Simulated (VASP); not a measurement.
# P (Pm-3m) in VASP: further runs

The runs below take P through single point, relaxation of cell and atoms, with LDA.

Program: VASP 6.6.1. These are calculated values, not measurements. Logs are shortened: lines on timing, memory, paths and dates and some standing lists are left out, and cuts for length are marked.

## (1) The cell of the first run

The structure is cubic, space group Pm-3m (No. 221). The conventional cell has a = 2.322 Å, b = 2.322 Å, c = 2.322 Å, α = 90.00°, β = 90.00°, γ = 90.00°. Within 3.1 Å of P (site symmetry m-3m) lie 6 P at 2.32 Å.

This isn't the form of P at room conditions, which is orthorhombic.

## (2) Single point, LDA

INCAR

```
ALGO = Normal ; EDIFF = 1E-6
ENCUT = 500 ; GGA = CA
GGA_COMPAT = F ; ISIF = 2
ISMEAR = 0 ; LASPH = T
LCHARG = F ; LREAL = F
LWAVE = F ; NBANDS = 8
NELM = 120 ; PREC = Accurate
SIGMA = 0.1
```

KPOINTS

```
k-points
0
Gamma
  18 18 18
```

POSCAR

```
P
1.0
    2.3220943683      0.0000000000      0.0000000000
    0.0000000000      2.3220943683      0.0000000000
    0.0000000000      0.0000000000      2.3220943683
P
1
Direct
    0.0000000000      0.0000000000      0.0000000000
```

Potentials or basis: VASP PAW LDA potentials, release 64 (P).

Command:

```bash
cat potpaw_LDA.64/P/POTCAR > POTCAR
mpirun -np 1 vasp_std > vasp.out
```

OUTCAR:

```text
EDIFF = 1E-6
   ENCUT = 500
   GGA = CA
   ISIF = 2
   ISMEAR = 0
   LASPH = T
   LREAL = F
   NELM = 120
   PREC = Accurate

 ion  position               nearest neighbor table
   1  0.000  0.000  0.000-

  LATTYP: Found a simple cubic cell.
 ALAT       =     2.3220943683

  Lattice vectors:

 A1 = (   2.3220943683,   0.0000000000,   0.0000000000)
 A2 = (   0.0000000000,   2.3220943683,   0.0000000000)
 A3 = (   0.0000000000,   0.0000000000,   2.3220943683)

Analysis of symmetry for initial positions (statically):
=====================================================================
 Subroutine PRICEL returns:
 Original cell was already a primitive cell.

 Routine SETGRP: Setting up the symmetry group for a
 simple cubic supercell.

 Subroutine GETGRP returns: Found 48 space group operations
 (whereof 48 operations were pure point group operations)
 out of a pool of 48 trial point group operations.

The static configuration has the point symmetry O_h .

Analysis of symmetry for dynamics (positions and initial velocities):
=====================================================================
 Subroutine PRICEL returns:
 Original cell was already a primitive cell.

 Routine SETGRP: Setting up the symmetry group for a
 simple cubic supercell.

 Subroutine GETGRP returns: Found 48 space group operations
 (whereof 48 operations were pure point group operations)
 out of a pool of 48 trial point group operations.

The dynamic configuration has the point symmetry O_h .

 Subroutine INISYM returns: Found 48 space group operations
 (whereof 48 operations are pure point group operations),
 and found     1 'primitive' translations

----------------------------------------------------------------------------------------

                                     Primitive cell

  volume of cell :      12.5210

  direct lattice vectors                    reciprocal lattice vectors
     2.322094368  0.000000000  0.000000000     0.430645720  0.000000000  0.000000000
     0.000000000  2.322094368  0.000000000     0.000000000  0.430645720  0.000000000
     0.000000000  0.000000000  2.322094368     0.000000000  0.000000000  0.430645720

  length of vectors
     2.322094368  2.322094368  2.322094368     0.430645720  0.430645720  0.430645720

  position of ions in fractional coordinates (direct lattice)
     0.000000000  0.000000000  0.000000000

  ion indices of the primitive-cell ions
   primitive index   ion index
                 1           1

----------------------------------------------------------------------------------------

 KPOINTS: k-points

Automatic generation of k-mesh.
 Grid dimensions read from file:
 generate k-points for:   18   18   18

 Generating k-lattice:

  Cartesian coordinates                     Fractional coordinates (reciprocal lattice)
     0.023924762  0.000000000  0.000000000     0.055555556  0.000000000  0.000000000
     0.000000000  0.023924762  0.000000000     0.000000000  0.055555556  0.000000000
     0.000000000  0.000000000  0.023924762     0.000000000  0.000000000  0.055555556

  Length of vectors
     0.023924762  0.023924762  0.023924762

  Shift w.r.t. Gamma in fractional coordinates (k-lattice)
     0.000000000  0.000000000  0.000000000

 Subroutine IBZKPT returns following result:
 ===========================================

 Found    220 irreducible k-points:

 Following reciprocal coordinates:
            Coordinates               Weight
  0.000000  0.000000  0.000000      1.000000
  0.055556  0.000000  0.000000      6.000000
  0.111111  0.000000  0.000000      6.000000
  0.166667  0.000000  0.000000      6.000000
  0.222222  0.000000  0.000000      6.000000
  0.277778  0.000000  0.000000      6.000000
[... 16 lines left out ...]
  0.277778  0.111111  0.000000     24.000000
  0.333333  0.111111  0.000000     24.000000
 [... further k-points ...]
   k-points           NKPTS =    220   k-points in BZ     NKDIM =    220   number of bands    NBANDS=      8
   number of dos      NEDOS =    301   number of ions     NIONS =      1
   total plane-waves  NPLWV =   5832
   dimension x,y,z NGX =    18 NGY =   18 NGZ =   18
   dimension x,y,z NGXF=    36 NGYF=   36 NGZF=   36
   ions per type =               1
   NGX,Y,Z   is equivalent  to a cutoff of  12.89, 12.89, 12.89 a.u.
   NGXF,Y,Z  is equivalent  to a cutoff of  25.77, 25.77, 25.77 a.u.
 SYSTEM =  unknown system
   PREC   = accura    normal or accurate (medium, high low for compatibility)
   ISTART =      0    job   : 0-new  1-cont  2-samecut
   ICHARG =      2    charge: 1-file 2-atom 10-const
   ISPIN  =      1    spin polarized calculation?
   LNONCOLLINEAR =      F non collinear calculations
   LSORBIT =      F    spin-orbit coupling
   LASPH  =      T    aspherical Exc in radial PAW
   ENCUT  =  500.0 eV  36.75 Ry    6.06 a.u.   4.23  4.23  4.23*2*pi/ulx,y,z
   NELM   =    120;   NELMIN=  2; NELMDL= -5     # of ELM steps
   EDIFF  = 0.1E-05   stopping-criterion for ELM
   LREAL  =      F    real-space projection
   EDIFFG = 0.1E-04   stopping-criterion for IOM
   NSW    =      0    number of steps for IOM
   IBRION =     -1    ionic relax: 0-MD 1-quasi-New 2-CG
   NFREE  =      0    steps in history (QN), initial steepest desc. (CG)
   ISIF   =      2    stress and relaxation
   ISYM   =      2    0-nonsym 1-usesym 2-fastsym
   POTIM  = 0.5000    time-step for ionic-motion
   TEBEG  =    0.0;   TEEND  =   0.0 temperature during run
   PSTRESS=    0.0 pullay stress
   NELECT =       5.0000    total number of electrons
   NUPDOWN=      -1.0000    fix difference up-down
   EMIN   =  10.00;   EMAX   =-10.00  energy-range for DOS
   EFERMI =   0.00;   METHOD = LEGACY
   ISMEAR =     0;   SIGMA  =   0.10  broadening in eV -4-tet -1-fermi 0-gaus
   EFERMI_NEDOS =   21; number of points for ismear=-14 and -15
   IALGO  =     38    algorithm
   IMIX   =      4    mixing-type and parameters
     AMIX     =   0.40;   BMIX     =  1.00
     AMIX_MAG =   1.60;   BMIX_MAG =  1.00
  volume/ion in A,a.u.               =      12.52        84.50
  Fermi-wavevector in a.u.,A,eV,Ry     =   1.205549  2.278158 19.774014  1.453349
  Thomas-Fermi vector in A             =   2.341242
   LORBIT       =      0    0 simple, 1 ext, 2 COOP (PROOUT), +10 PAW based schemes
   GGA     = CA    functional components
   LHFCALC =     F    Hartree Fock is set to
   AEXX    =    0.0000 exact exchange contribution
   IVDW    =     0    specifies the selected vdW correction
   LEPSILON=     F    determine dielectric tensor
   LRPA    =     F    only Hartree local field effects (RPA)
 non-spin polarized calculation
 Gauss-broadening in eV      SIGMA  =   0.10
  energy-cutoff  :      500.00
  volume of cell :       12.52
 maximum number of plane-waves:       328
 NGX is ok and might be reduce to    18

 number of electron       5.0000001 magnetization

 Free energy of the ion-electron system (eV)
  ---------------------------------------------------
  ext. energy  EPLUGINS =         0.00000000
  ---------------------------------------------------
  free energy    TOTEN  =        -5.96673415 eV

  energy without entropy =       -5.96523644  energy(sigma->0) =       -5.96598529

 E-fermi :  11.7980     XC(G=0): -12.0462

 val. band max:       11.7934163607   @ k =   0.4444   0.2778   0.1667
 cond. band min:      11.8435103051   @ k =   0.5000   0.5000   0.0000
 fundamental gap:      0.0500939444
 Fermi energy:        11.7980110952

 k-point     1 :       0.0000    0.0000    0.0000
  band No.  band energies     occupation
      1      -6.1998      2.00000
      2      17.7043      0.00000
      3      17.7043      0.00000
      4      17.7043      0.00000
      5      18.5038      0.00000
      6      18.5038      0.00000
      7      27.8553      0.00000
      8      38.3346      0.00000

 k-point     2 :       0.0556    0.0000    0.0000
  band No.  band energies     occupation
      1      -6.1206      2.00000
      2      15.8204      0.00000
      3      17.7679      0.00000
      4      17.7679      0.00000
      5      18.5670      0.00000
      6      20.2970      0.00000
      7      28.1144      0.00000
      8      37.7266      0.00000

 k-point     3 :       0.1111    0.0000    0.0000
  band No.  band energies     occupation
      1      -5.8834      2.00000
      2      13.5933      0.00000
      3      17.9579      0.00000
      4      17.9579      0.00000
      5      18.7543      0.00000
      6      22.2073      0.00000
      7      28.9222      0.00000
      8      36.2831      0.00000

 k-point     4 :       0.1667    0.0000    0.0000
  band No.  band energies     occupation
      1      -5.4899      2.00000
      2      11.4132      2.00000
      3      18.2706      0.00000
      4      18.2706      0.00000
      5      19.0577      0.00000
      6      23.7847      0.00000
      7      30.2861      0.00000
      8      34.5285      0.00000

 k-point     5 :       0.2222    0.0000    0.0000
  band No.  band energies     occupation
      1      -4.9434      2.00000
      2       9.3230      2.00000
      3      18.6988      0.00000
      4      18.6988      0.00000
      5      19.4620      0.00000
      6      25.0529      0.00000
      7      31.9969      0.00000
      8      32.7323      0.00000
[... 177 lines left out ...]
 k-point    22 :       0.2222    0.1111    0.0000
  band No.  band energies     occupation
      1      -4.6283      2.00000
      2       9.5578      2.00000
      3      14.8897      0.00000
      4      18.9490      0.00000
      5      21.9487      0.00000
      6      26.8317      0.00000
      7      29.6667      0.00000
      8      32.9538      0.00000

 k-point    23 :       0.2778    0.1111    0.0000
  band No.  band energies     occupation
      1      -3.9356      2.00000
      2       7.6134      2.00000
      3      15.4228      0.00000
      4      19.4766      0.00000
      5      22.4794      0.00000
      6      27.1286      0.00000
      7      28.9712      0.00000
      8      31.2497      0.00000

 k-point    24 :       0.3333    0.1111    0.0000
  band No.  band energies     occupation
      1      -3.1083      2.00000
      2       5.7947      2.00000
      3      16.0428      0.00000
      4      20.0770      0.00000
      5      23.0128      0.00000
      6      26.0944      0.00000
      7      29.4902      0.00000
      8      29.7060      0.00000

 [... further k-points ...]

------------------------ aborting loop because EDIFF is reached ----------------------------------------

  FORCE on cell =-STRESS in cart. coord.  units (eV):
  Direction    XX          YY          ZZ          XY          YZ          ZX
  --------------------------------------------------------------------------------------
  -------------------------------------------------------------------------------------
  Total        1.4445893      1.4445893      1.4445893     -0.0000000     -0.0000000      0.0000000
  in kB      184.8482690    184.8482690    184.8482690     -0.0000000     -0.0000000      0.0000000
  external PRESSURE =     184.8482690 kB  Pullay stress =       0.0000000 kB

 VOLUME and BASIS-vectors are now :
 -----------------------------------------------------------------------------
  energy-cutoff  :      500.00
  volume of cell :       12.52
      direct lattice vectors                 reciprocal lattice vectors
     2.322094368  0.000000000  0.000000000     0.430645720  0.000000000  0.000000000
     0.000000000  2.322094368  0.000000000     0.000000000  0.430645720  0.000000000
     0.000000000  0.000000000  2.322094368     0.000000000  0.000000000  0.430645720

 POSITION                                       TOTAL-FORCE (eV/Angst)
 -----------------------------------------------------------------------------------
      0.00000      0.00000      0.00000         0.000000      0.000000      0.000000
 -----------------------------------------------------------------------------------
    total drift:                                0.000000      0.000000      0.000000

  FREE ENERGIE OF THE ION-ELECTRON SYSTEM (eV)
  ---------------------------------------------------
  free  energy   TOTEN  =        -5.9667341460 eV

  energy  without entropy=       -5.9652364395  energy(sigma->0) =       -5.96598529
```

Wall time 16 s (1 thread of Intel Xeon (Emerald Rapids), shared host); peak memory 0.12 GiB.

Results:

```
Free energy            : -5.9667 eV
Pressure               : 18.5 GPa
Band gap on the k mesh : zero (an odd number of electrons rules out a gap without spin polarisation)
```

Caveat: the cell stands under pressure; an odd number of electrons without spin polarisation forces a metal; a magnetic or distorted state may lie lower.

## (3) Relaxation of cell and atoms, LDA, target pressure 1e-06 GPa, at which the enthalpy is minimised

This run uses another cell than the first one, of 13.71 Å³/atom.

INCAR

```
SYSTEM = P
ALGO = Normal ; EDIFF = 1E-7
EDIFFG = -0.004 ; ENCUT = 500
GGA_COMPAT = .FALSE. ; IBRION = 2
ISIF = 3 ; ISMEAR = 0
LASPH = .TRUE. ; LCHARG = .FALSE.
LREAL = .FALSE. ; LWAVE = .FALSE.
NELM = 120 ; NELMIN = 4
NSW = 70 ; PREC = Accurate
PSTRESS = 9.999999999999999e-06 ; SIGMA = 0.1
```

KPOINTS

```
k-points
0
G
  18 18 18
  0 0 0
```

POSCAR

```
P
1.0
    2.3932640808      0.0000000000      0.0000000000
    0.0000000000      2.3932640808      0.0000000000
    0.0000000000      0.0000000000      2.3932640808
P
1
Direct
    0.0000000000      0.0000000000      0.0000000000
```

Potentials or basis: VASP PAW LDA potentials, release 64 (P).

Command:

```bash
cat potpaw_LDA.64/P/POTCAR > POTCAR
mpirun -np 1 vasp_std > vasp.out
```

Run time: 20 s. Hardware: 1 thread of Intel Xeon 8481C, shared host; peak memory 0.12 GiB.

Results (log left out):

- Free energy: -6.0434 eV
- Relaxed volume: 14.01 Å³/atom
- Relaxed cell: a = 2.411 Å, b = 2.411 Å, c = 2.411 Å, α = 90.00°, β = 90.00°, γ = 90.00°
- Space group after relaxing (to 0.1 Å): Pm-3m (No. 221)
- Energy change on relaxing (the run minimises the enthalpy): -2.6 meV/atom
- Ionic steps: 3
- Pressure after relaxing: 0.0 GPa
- Band gap on the k mesh: zero (an odd number of electrons rules out a gap without spin polarisation)

The path:
```tsv
step	energy change (eV)	largest force (eV/Å)	pressure (GPa)	volume (Å³)
1	0.0000	0.0000	2.82	13.71
2	-0.0018	0.0000	-1.40	14.19
3	-0.0026	0.0000	0.00	14.01
```

Final structure:
```
CELL_PARAMETERS angstrom
2.41077 0.00000 0.00000
0.00000 2.41077 0.00000
0.00000 0.00000 2.41077
ATOMIC_POSITIONS crystal
P 0.00000 0.00000 0.00000
```

Levels at points of the mesh, in eV from the Fermi level:
```csv
k point,band 1,band 2,band 3,band 4,band 5,band 6
"(0.00, 0.00, 0.00)",-16.76,5.25,5.25,5.25,6.89,6.89
"(0.50, 0.00, 0.00)",-12.24,-8.91,8.20,8.20,9.54,14.60
"(0.50, 0.50, 0.00)",-7.33,-5.35,-5.35,0.79,10.92,17.23
"(0.50, 0.50, 0.50)",-2.12,-2.12,-2.12,-1.16,4.64,4.64
```

Caveat: the cell is relaxed towards a set pressure, so the run minimises the enthalpy, not the energy; an odd number of electrons without spin polarisation forces a metal; a magnetic or distorted state may lie lower.

(Continued in part 2 of 2.)

The gap in the log of VASP goes by the Fermi energy; the results here count the filled bands.